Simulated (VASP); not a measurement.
Set up this calculation in VASP 6.6.1, as the native input.

| Property | Result |
| --- | --- |
| Task | single point |
| Functional | PBEsol |
| Potentials or basis | VASP PAW PBE potentials, release 64 (In_d, Se) |
| Cutoff | 500 eV |
| k mesh | 10 × 10 × 4 |
| Occupations | gaussian, width 0.15 eV |
| Spin | no spin polarisation |
| Dipole correction | no |
| Further INCAR settings | ALGO = Normal; EDIFF = 1e-06; NBANDS = 34 |

The structure of InSe2 lies in POSCAR:

```
InSe2
1.0
    3.8326248902      0.0000000000      0.0000000000
    0.0000000000      3.8326248902      0.0000000000
    0.0000000000      0.0000000000      9.3391386540
In Se
2 4
Direct
    0.0138133146      0.5000000000      0.7051305665
    0.5138133146      0.0000000000      0.2948694335
    0.0112265953      0.5000000000      0.3669976376
    0.5112265953      0.0000000000      0.6330023624
   -0.0313101343      0.0000000000     -0.0192737261
    0.4686898657      0.5000000000      0.0192737261
```

This cell differs from its parent crystal: atoms displaced along several vibrational modes.

The input as run:

INCAR

```
SYSTEM = InSe2
ALGO = Normal ; EDIFF = 1E-6
ENCUT = 500 ; GGA = PS
GGA_COMPAT = .False. ; ISIF = 2
ISMEAR = 0 ; LASPH = .True.
LCHARG = .False. ; LREAL = .False.
LWAVE = .False. ; NBANDS = 34
NELM = 120 ; PREC = Accurate
SIGMA = 0.15
```

KPOINTS

```
k-points
0
Gamma
  10 10 4
  0 0 0
```

Potentials or basis: VASP PAW PBE potentials, release 64 (In_d, Se).

The run is started by

```console
$ cat potpaw_PBE.64/In_d/POTCAR potpaw_PBE.64/Se/POTCAR > POTCAR
$ mpirun -np 1 vasp_std > vasp.out
```

Results of the run:

```yaml
Pressure: 0.0 GPa
Largest_force: 0.190 eV/Å
Band_gap_on_the_k_mesh: zero (bands 25 and 26 overlap by 2.38 eV)
```

Caveat: the cell differs from its parent crystal (atoms displaced along several vibrational modes); the PAW data sets were made with another functional, which shifts forces and pressure a little; spin-orbit coupling is left out, which moves the levels of the heavy elements.

It took 7.4 min on 1 thread of Oxide Virtual Turin-like Processor, on a shared host, peak memory 0.45 GiB.
